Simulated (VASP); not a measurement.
Set up this calculation in VASP 6.6.1, as the native input.

| Item | Value |
| --- | --- |
| Task | single point |
| Functional | PBE |
| Potentials or basis | VASP PAW PBE potentials, release 64 (Cs_sv, Br) |
| Cutoff | 500 eV |
| k mesh | 6 × 6 × 6 |
| Occupations | fermi-dirac, width 0.02 eV |
| Spin | no spin polarisation |
| Dipole correction | no |
| Further INCAR settings | ALGO = Normal; EDIFF = 1e-06; NBANDS = 15 |

The structure of CsBr lies in POSCAR:

```
CsBr
1.0
    0.0000000000      3.5106831150      3.6929397498
    3.5106831150      0.0000000000      3.6929397498
    3.5106831150      3.5106831150      0.0000000000
Cs Br
1 1
Direct
    0.0000000000      0.0000000000      0.0000000000
    0.5000000000      0.5000000000      0.5000000000
```

This cell differs from its parent crystal: epitaxial xy strain -4.0%.

One way to write it, as run:

INCAR

```
SYSTEM = CsBr
PREC     = Accurate       ! precision mode
ENCUT    = 500            ! plane-wave cutoff, eV
EDIFF    = 1E-6           ! SCF threshold, eV
ISMEAR   = -1             ! smearing method
SIGMA    = 0.02           ! smearing width, eV
LREAL    = .FALSE.        ! projectors in reciprocal space
LASPH    = .TRUE.         ! aspherical terms in the spheres
NELM     = 120            ! most SCF steps
ALGO     = Normal         ! electronic algorithm
ISIF     = 2              ! what is computed and relaxed
LWAVE    = .FALSE.        ! write WAVECAR
LCHARG   = .FALSE.        ! write CHGCAR
GGA      = PE             ! functional
NBANDS   = 15             ! bands
GGA_COMPAT= .FALSE.
```

KPOINTS

```
Automatic mesh
0
G
  6 6 6
  0 0 0
```

Potentials or basis: VASP PAW PBE potentials, release 64 (Cs_sv, Br).

Command:

```sh
$ cat potpaw_PBE.64/Cs_sv/POTCAR potpaw_PBE.64/Br/POTCAR > POTCAR
$ mpirun -np 1 vasp_std > vasp.out
```

It gave:

The pressure is 1.5 GPa and the band gap on the k mesh is 4.47 eV (least direct gap 4.47 eV).

Caveat: the cell differs from its parent crystal (epitaxial xy strain -4.0%); the structure was generated, so it needn't be the stable form of CsBr; spin-orbit coupling is left out, which moves the levels of the heavy elements.

Wall time 73 s on 1 thread of Intel Xeon 8259CL (shared host), peak memory 0.24 GiB.
